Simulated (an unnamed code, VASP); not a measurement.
# Two plane-wave programs on Au

```
Au
1.0
     2.91696    0.00000    0.00000
    -1.45848    2.52616    0.00000
     0.00000    0.00000    4.89003
Au
2
Direct
  0.33433 0.66669 0.74999
  0.66567 0.33331 0.25001
```

Change from the starting cell: all atoms moved at random, sigma 0.05 Å a component; relaxed back.

Alike in both runs: functional PBE; k mesh 12 × 12 × 8; occupations gaussian, width 0.15 eV; no spin polarisation.

The unnamed code relaxed the structure, and its values are those at the end. VASP's run is a single point on that final structure, the one shown.

```csv
,VASP,unnamed code
version,VASP 6.6.1,unnamed code
potentials or method,"VASP PAW PBE potentials, release 64 (Au)","scalar-relativistic, plane waves, PAW"
plane-wave cutoff (eV),520,420
valence electrons in the cell,22,38
```

```tsv
	VASP	unnamed code	unnamed code less VASP
gap on the k mesh at the Fermi level (eV)	none	none	-
pressure (GPa)	-0.1	0.1	+0.22
```

A gap of «none» marks a metal or a gap that the smearing closes. VASP's potentials hold 22 valence electrons a cell and the unnamed code's 38, so a difference there can come from the potentials and not from the codes. The unnamed code's warnings: stress scf threshold loose.

Neither program's run includes spin-orbit coupling.

Cost of the runs:

|  | unnamed code | VASP |
| --- | --- | --- |
| wall time | 85 s | not given |
| run on | 1 thread | 1 core |
| processor | Arm Neoverse V1 | Intel Xeon Platinum 8259CL (Skylake/Cascade Lake) |
| launch command | `dft run input.yaml --threads 1 --pin off --max-ram 2560MiB --backend cpu --events-out ev --progress --plain --runs-dir out` | `mpirun -np 1 vasp_std > vasp.out` |

Each time is that of a single run on a host shared with other jobs, which can slow it. The unnamed code's time covers its whole relaxation, of 4 steps. The unnamed code was a development build. These times show the scale of the cost.
